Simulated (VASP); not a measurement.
# Ga4AsP3 (Amm2) in VASP: single point with PBE

Aim: the single point of Ga4AsP3 with PBE.

Program: VASP 6.6.1. These are calculated values, not measurements. Logs are shortened: lines on timing, memory, paths and dates and some standing lists are left out, and cuts for length are marked.

### 1 The cell of the first run

It takes space group Amm2 (No. 38, orthorhombic). The conventional cell has a = 3.934 Å, b = 7.870 Å, c = 11.128 Å, α = 90.00°, β = 90.00°, γ = 90.00°. Ga (site symmetry mm2) has 2 P at 2.38 Å and 2 As at 2.44 Å within 3.1 Å. Ga (site symmetry m) has 3 P at 2.39 to 2.40 Å and 1 As at 2.46 Å within 3.2 Å. Ga (site symmetry mm2) has 4 P at 2.41 Å within 3.2 Å. P (site symmetry m) has 4 Ga at 2.38 to 2.41 Å within 3.1 Å. Within 3.2 Å of P (site symmetry mm2) lie 4 Ga at 2.39 to 2.41 Å. As (site symmetry mm2) has 4 Ga at 2.44 to 2.46 Å within 3.2 Å.

### 2 Single point, PBE

File POSCAR:

```
Ga4AsP3
1.0
    3.9342944541      0.0000000000      0.0000000000
    0.0000000000      3.9349575110      5.5642021153
    0.0000000000     -3.9349575110      5.5642021153
Ga P As
4 3 1
Direct
    0.0000000000      0.9950691213      0.9950691213
    0.5000000000      0.5072613016      0.9971255706
    0.5000000000      0.9971255706      0.5072613016
    0.0000000000      0.5002932075      0.5002932075
    0.0000000000      0.6248726889      0.1251407805
    0.0000000000      0.1251407805      0.6248726889
    0.5000000000      0.6250479213      0.6250479213
    0.5000000000      0.1251894082      0.1251894082
```

File INCAR.step1:

```
  ALGO = Normal
  EDIFF = 1E-6
  ENCUT = 400
  GGA = PE
  GGA_COMPAT = F
  ISIF = 2
  ISMEAR = 0
  LASPH = T
  LCHARG = T
  LORBIT = 11
  LREAL = F
  LWAVE = F
  NBANDS = 46
  NEDOS = 2001
  NELM = 120
  PREC = Accurate
  SIGMA = 0.02
```

File KPOINTS.step1:

```
k-points
0
Gamma
  8 4 4
```

File INCAR.step2:

```
  ALGO = Normal
  EDIFF = 1E-6
  ENCUT = 400
  GGA = PE
  GGA_COMPAT = F
  ICHARG = 11
  ISIF = 2
  ISMEAR = -5
  LASPH = T
  LCHARG = F
  LORBIT = 11
  LREAL = F
  LWAVE = F
  NBANDS = 46
  NEDOS = 1001
  NELM = 120
  PREC = Accurate
  SIGMA = 0.02
```

File KPOINTS.step2:

```
k-points
0
Gamma
  12 6 6
```

Potentials or basis: VASP PAW PBE potentials, release 64 (Ga_d, P, As).

The run is started by

```bash
cat potpaw_PBE.64/Ga_d/POTCAR potpaw_PBE.64/P/POTCAR potpaw_PBE.64/As/POTCAR > POTCAR
cp INCAR.step1 INCAR
cp KPOINTS.step1 KPOINTS
mpirun -np 1 vasp_std > vasp.out
cp INCAR.step2 INCAR
cp KPOINTS.step2 KPOINTS
mpirun -np 1 vasp_std > vasp.out
```

OUTCAR:

```text
EDIFF = 1E-6
   ENCUT = 400
   GGA = PE
   ICHARG = 11
   ISIF = 2
   ISMEAR = -5
   LASPH = T
   LORBIT = 11
   LREAL = F
   NELM = 120
   PREC = Accurate

 ion  position               nearest neighbor table
   1  0.000  0.995  0.995-   5 2.38   6 2.38   8 2.44   8 2.44
   2  0.500  0.507  0.997-   7 2.39   5 2.40   5 2.40   8 2.46
   3  0.500  0.997  0.507-   7 2.39   6 2.40   6 2.40   8 2.46
   4  0.000  0.500  0.500-   7 2.41   7 2.41   5 2.41   6 2.41
   5  0.000  0.625  0.125-   1 2.38   2 2.40   2 2.40   4 2.41
   6  0.000  0.125  0.625-   1 2.38   3 2.40   3 2.40   4 2.41
   7  0.500  0.625  0.625-   2 2.39   3 2.39   4 2.41   4 2.41
   8  0.500  0.125  0.125-   1 2.44   1 2.44   3 2.46   2 2.46

  LATTYP: Found a base centered orthorhombic cell.
 ALAT       =     7.8699150220
 B/A-ratio  =     1.4140437603
 C/A-ratio  =     0.4999157479

  Lattice vectors:

 A1 = (   0.0000000000,   3.9349575110,  -5.5642021153)
 A2 = (   0.0000000000,   3.9349575110,   5.5642021153)
 A3 = (   3.9342944541,   0.0000000000,   0.0000000000)

Analysis of symmetry for initial positions (statically):
=====================================================================
 Subroutine PRICEL returns:
 Original cell was already a primitive cell.

 Routine SETGRP: Setting up the symmetry group for a
 base centered orthorhombic supercell.

 Subroutine GETGRP returns: Found  4 space group operations
 (whereof  4 operations were pure point group operations)
 out of a pool of  8 trial point group operations.

The static configuration has the point symmetry C_2v.

Analysis of symmetry for dynamics (positions and initial velocities):
=====================================================================
 Subroutine PRICEL returns:
 Original cell was already a primitive cell.

 Routine SETGRP: Setting up the symmetry group for a
 base centered orthorhombic supercell.

 Subroutine GETGRP returns: Found  4 space group operations
 (whereof  4 operations were pure point group operations)
 out of a pool of  8 trial point group operations.

The dynamic configuration has the point symmetry C_2v.

 Subroutine INISYM returns: Found  4 space group operations
 (whereof  4 operations are pure point group operations),
 and found     1 'primitive' translations

----------------------------------------------------------------------------------------

                                     Primitive cell

[... 116 lines left out ...]
   NUPDOWN=      -1.0000    fix difference up-down
   EMIN   =  10.00;   EMAX   =-10.00  energy-range for DOS
   EFERMI =   0.00;   METHOD = LEGACY
   ISMEAR =    -5;   SIGMA  =   0.02  broadening in eV -4-tet -1-fermi 0-gaus
   EFERMI_NEDOS =   21; number of points for ismear=-14 and -15
   IALGO  =     38    algorithm
   IMIX   =      4    mixing-type and parameters
     AMIX     =   0.40;   BMIX     =  1.00
     AMIX_MAG =   1.60;   BMIX_MAG =  1.00
  volume/ion in A,a.u.               =      21.54       145.33
  Fermi-wavevector in a.u.,A,eV,Ry     =   1.223975  2.312977 20.383075  1.498114
  Thomas-Fermi vector in A             =   2.359066
   LORBIT       =     11    0 simple, 1 ext, 2 COOP (PROOUT), +10 PAW based schemes
   GGA     = PE    functional components
   LHFCALC =     F    Hartree Fock is set to
   AEXX    =    0.0000 exact exchange contribution
   IVDW    =     0    specifies the selected vdW correction
   LEPSILON=     F    determine dielectric tensor
   LRPA    =     F    only Hartree local field effects (RPA)
 non-spin polarized calculation
 Fermi weights with tetrahedron method with Bloechl corrections
  energy-cutoff  :      400.00
  volume of cell :      172.28
 maximum number of plane-waves:      3202
 NGX is ok and might be reduce to    28

 number of electron      71.9999964 magnetization

 Free energy of the ion-electron system (eV)
  ---------------------------------------------------
  ext. energy  EPLUGINS =         0.00000000
  ---------------------------------------------------
  free energy    TOTEN  =       -35.58466124 eV

  energy without entropy =      -35.58466124  energy(sigma->0) =      -35.58466124

 E-fermi :   4.2094     XC(G=0):  -9.6173

 val. band max:        4.2011940818   @ k =   0.0000   0.0000   0.0000
 cond. band min:       5.2977232355   @ k =   0.0000   0.0000   0.0000
 fundamental gap:      1.0965291537
 Fermi energy:         4.2094349732

 k-point     1 :       0.0000    0.0000    0.0000
  band No.  band energies     occupation
      1     -10.5712      2.00000
      2     -10.5403      2.00000
      3     -10.5084      2.00000
      4     -10.4950      2.00000
      5     -10.4632      2.00000
      6     -10.4442      2.00000
[... 1165 lines left out ...]
     45       9.4324      0.00000
     46       9.5441      0.00000

 [... further k-points ...]
[... 5 lines left out ...]
  --------------------------------------------------------------------------------------
  -------------------------------------------------------------------------------------
  Total       -0.4212637     -0.3549378     -0.3728033      0.0000000      0.0000000      0.0000000
  in kB       -3.9176431     -3.3008288     -3.4669736      0.0000000      0.0000000      0.0000000
  external PRESSURE =      -3.5618152 kB  Pullay stress =       0.0000000 kB

 VOLUME and BASIS-vectors are now :
 -----------------------------------------------------------------------------
  energy-cutoff  :      400.00
  volume of cell :      172.28
      direct lattice vectors                 reciprocal lattice vectors
     3.934294454  0.000000000  0.000000000     0.254175180  0.000000000  0.000000000
     0.000000000  3.934957511  5.564202115     0.000000000  0.127066175  0.089860143
     0.000000000 -3.934957511  5.564202115     0.000000000 -0.127066175  0.089860143

 POSITION                                       TOTAL-FORCE (eV/Angst)
 -----------------------------------------------------------------------------------
      0.00000      0.00000     11.07353         0.000000     -0.000000     -0.011714
      1.96715     -1.92760      8.37071         0.000000      0.010182      0.016554
      1.96715      1.92760      8.37071         0.000000     -0.010182      0.016554
      0.00000      0.00000      5.56747         0.000000     -0.000000      0.010566
      0.00000      1.96642      4.17323         0.000000      0.003548     -0.009022
      0.00000     -1.96642      4.17323         0.000000     -0.003548     -0.009022
      1.96715      0.00000      6.95579         0.000000     -0.000000     -0.008082
      1.96715      0.00000      1.39316         0.000000     -0.000000     -0.005832
 -----------------------------------------------------------------------------------
    total drift:                               -0.000000     -0.000002      0.002938

  FREE ENERGIE OF THE ION-ELECTRON SYSTEM (eV)
  ---------------------------------------------------
  free  energy   TOTEN  =       -35.5846612422 eV

  energy  without entropy=      -35.5846612422  energy(sigma->0) =      -35.58466124

 total charge

# of ion       s       p       d       tot
------------------------------------------
    1        0.872   0.819  10.002  11.693
    2        0.866   0.801  10.001  11.667
    3        0.866   0.801  10.001  11.667
    4        0.859   0.782   9.999  11.641
    5        1.025   1.493   0.000   2.518
    6        1.025   1.493   0.000   2.518
    7        1.025   1.490   0.000   2.516
    8        1.207   1.606   0.030   2.844
--------------------------------------------------
tot          7.746   9.285  40.032  57.064
```

Wall time 10 min (1 thread of Intel Xeon 8259CL, shared host); peak memory 0.51 GiB.

Results:

| Property | Result |
| --- | --- |
| Valence electrons inside the program's atomic spheres | Ga 11.69, 11.67, 11.64 (each value once); P 2.52; As 2.84 |
